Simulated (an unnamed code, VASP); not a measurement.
# Two plane-wave programs on SnO

```
Sn O
1.0
     3.65280    0.00000    0.00000
     0.00000    3.65280    0.00000
     0.00000    0.00000    4.42340
Sn O
2 2
Direct
  0.00000 0.50000 0.24560
  0.50000 0.00000 0.75440
  0.00000 0.00000 0.00000
  0.50000 0.50000 0.00000
```

Alike in both runs: task single point; functional LDA; k mesh 10 × 10 × 8; occupations gaussian, width 0.15 eV; no spin polarisation.

```csv
,VASP,unnamed code
version,VASP 6.6.1,unnamed code
potentials or method,"VASP PAW LDA potentials, release 64 (Sn_d, O), cutoff 520 eV","scalar-relativistic, plane waves, PAW"
valence electrons in the cell,40,40
```

VASP gave:

| Quantity | Value |
| --- | --- |
| gap on the k mesh at the Fermi level (eV) | none |
| pressure (GPa) | 15.6 |
| traceless stress, the component that is largest in VASP (GPa) | -1.13 |
| rms of the force components (eV/Å) | 0.851 |

Task: What did the unnamed code give for the same quantities?

Result: gap on the k mesh at the Fermi level (eV): none; pressure (GPa): 14.7; traceless stress, the component that is largest in VASP (GPa): -1.06; rms of the force components (eV/Å): 0.776.

LDA's correlation is that of Perdew and Zunger in VASP and of Perdew and Wang (1992) in the unnamed code. Atom by atom the forces differ by 0.075 eV/Å (rms over components). A gap of «none» marks a metal or a gap that the smearing closes.

Time and hardware:

|  | VASP | unnamed code |
| --- | --- | --- |
| wall time | not given | 11 s |
| run on | 1 core | 1 thread |
| processor | AMD EPYC 9R45 (Zen 5) | AMD EPYC 7R43 (Zen 3) |
| launch command | `mpirun -np 1 vasp_std > vasp.out` | `dft run input.yaml --threads 1 --pin off --max-ram 2048MiB --backend cpu --events-out ev --progress --plain --runs-dir out` |

Each time is that of a single run on a shared host, so it is rough. A run may also have computed things that aren't shown. The unnamed code was a development build. These times show the scale of the cost.
